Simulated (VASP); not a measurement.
Write the native input for VASP 6.6.1 that does the following.

```
Task                   : single point
Functional             : PBE
Potentials or basis    : VASP PAW PBE potentials, release 64 (Ga_d, S)
Cutoff                 : 520 eV
k mesh                 : 6 × 6 × 1
Occupations            : gaussian, width 0.05 eV
Spin                   : no spin polarisation
Dipole correction      : yes
Further INCAR settings : ALGO = Fast; EDIFF = 1e-07; NBANDS = 48
```

The structure of GaS lies in POSCAR:

```
GaS                                     
1.0
    3.5890998265     -0.0000000000      0.0000000000
   -1.7945499132      3.1082516239      0.0000000000
   -0.0000000000      0.0000000000     30.3305878412
  Ga              S             
     4     4
Direct
     0.3333333329999988    0.6666666670000012    0.3321348615746102
     0.3333333329999988    0.6666666670000012    0.4128980082686711
     0.6666666670000012    0.3333333329999988    0.5871019917313289
     0.6666666670000012    0.3333333329999988    0.6678651384253899
     0.6666666670000012    0.3333333329999988    0.2960529586706778
     0.6666666670000012    0.3333333329999988    0.4488451219112820
     0.3333333329999988    0.6666666670000012    0.5511548780887182
     0.3333333329999988    0.6666666670000012    0.7039470413293223
```

These files were run (other wordings do the same):

INCAR

```
PREC = Accurate
ENCUT = 520
EDIFF = 1E-7
ISMEAR = 0
SIGMA = 0.05
LREAL = False
LASPH = True
NELM = 60
ALGO = Fast
ISIF = 2
LWAVE = False
LCHARG = False
LDIPOL = True
IDIPOL = 3
DIPOL = 0.5 0.5 0.500
GGA = PE
NBANDS = 48
LVHAR = True
LVACPOTAV = True
```

KPOINTS

```
Automatic mesh
0
Gamma
  6 6 1
```

Potentials or basis: VASP PAW PBE potentials, release 64 (Ga_d, S).

Command:

```bash
$ cat potpaw_PBE.64/Ga_d/POTCAR potpaw_PBE.64/S/POTCAR > POTCAR
$ mpirun -np 1 vasp_std > vasp.out
```

Results of the run:

The largest force is 0.079 eV/Å. The band gap on the k mesh is 2.13 eV (least direct gap 2.23 eV).

It took 4.9 min on 1 thread of Intel(R) Xeon(R) Platinum 8488C (Sapphire Rapids) (shared host), peak memory 0.49 GiB.
